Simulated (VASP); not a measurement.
Here is a VASP 6.6.1 calculation.

INCAR

```
SYSTEM = Bi
PREC = Accurate
ENCUT = 520
EDIFF = 1E-6
ISMEAR = -1
SIGMA = 0.05
LREAL = .False.
LASPH = .True.
NELM = 60
ALGO = Normal
ISIF = 2
LWAVE = .False.
LCHARG = .False.
GGA = PE
NBANDS = 22
```

Contents of KPOINTS:

```
regular mesh
0
Gamma
  11 11 11
  0 0 0
```

POSCAR

```
Bi
1.0
    1.5103693872     -0.8720121723      4.8528336102
    0.0000000000      1.7440243446      4.8528336102
   -1.5103693872     -0.8720121723      4.8528336102
Bi
2
Direct
    0.2499999936      0.2499999936      0.2499999936
   -0.2499999936     -0.2499999936     -0.2499999936
```

Potentials or basis: VASP PAW PBE potentials, release 64 (Bi_d).

Command:

```console
$ cat potpaw_PBE.64/Bi_d/POTCAR > POTCAR
$ mpirun -np 1 vasp_std > vasp.out
```

(1) Predict the band gap on the k mesh.

(2) What does it give for the pressure?

## Answers

(1) zero (bands 15 and 16 overlap by 10.26 eV).

(2) 84.1 GPa.

Caveat: the cell stands under pressure; spin-orbit coupling is left out, which moves the levels of the heavy elements.

Cost: the PBE single point behind this (2 atoms in its input) took 5.2 min of wall time on one MPI rank of AMD EPYC 7R13. The host was shared, so the time is rough.
